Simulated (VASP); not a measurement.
A run of VASP 6.6.1:

File INCAR:

```
SYSTEM = Ti2C
ALGO = Normal ; EDIFF = 1E-6
ENCUT = 600 ; GGA = PE
GGA_COMPAT = .FALSE. ; ISIF = 2
ISMEAR = 0 ; ISPIN = 2
LASPH = .TRUE. ; LCHARG = .FALSE.
LMAXMIX = 4 ; LORBIT = 11
LREAL = .FALSE. ; LWAVE = .FALSE.
MAGMOM = 1 1 0 ; NBANDS = 25
NELM = 200 ; PREC = Accurate
SIGMA = 0.1
```

The input KPOINTS:

```
k-points
0
G
  6 6 4
  0 0 0
```

POSCAR

```
Ti2C
1.0
    3.0605341952      0.0000000000      0.0000000000
    0.0000000000      3.0605341952      0.0000000000
    0.0000000000      0.0000000000      4.1896459359
Ti C
2 1
Direct
    0.0000000000      0.0000000000      0.0000000000
    0.5000000000      0.5000000000      0.5000000000
    0.0000000000      0.0000000000      0.5000000000
```

Potentials or basis: VASP PAW PBE potentials, release 64 (Ti_sv, C).

Run with:

```console
$ cat potpaw_PBE.64/Ti_sv/POTCAR potpaw_PBE.64/C/POTCAR > POTCAR
$ mpirun -np 1 vasp_std > vasp.out
```

Hardware: 1 thread of Intel Xeon 8481C (shared host).

Q: Estimate the wall time of this run.

A: Run time: 72 s on 1 thread of Intel Xeon 8481C, with other jobs on the host, peak memory 0.2 GiB. Counts: scf iterations 17, k points 30.
